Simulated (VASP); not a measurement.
# Sr: single point with PBE

The system is Sr.

```
CELL_PARAMETERS angstrom
0.00000 3.01914 3.01914
3.01914 0.00000 3.01914
3.01914 3.01914 0.00000
ATOMIC_POSITIONS crystal
Sr 0.00000 0.00000 0.00000
```

```
Program             : VASP 6.6.1
Task                : single point
Functional          : PBE
Potentials or basis : VASP PAW PBE potentials, release 64 (Sr_sv)
Cutoff              : 520 eV
k mesh              : 15 × 15 × 15
Occupations         : fermi-dirac, width 0.1 eV
Spin                : no spin polarisation
```

The pressure is 0.0 GPa and the band gap on the k mesh is zero (bands 5 and 6 overlap by 0.04 eV).

Levels at points of the mesh, in eV from the Fermi level:
```tsv
k point	band 2	band 3	band 4	band 5	band 6	band 7	band 8	band 9
(0.00, 0.00, 0.00)	-18.49	-18.49	-18.49	-3.62	2.36	2.36	2.36	3.83
```

It took 23 s on 1 thread of Intel Xeon 8481C, with other jobs on the host, peak memory 0.22 GiB.
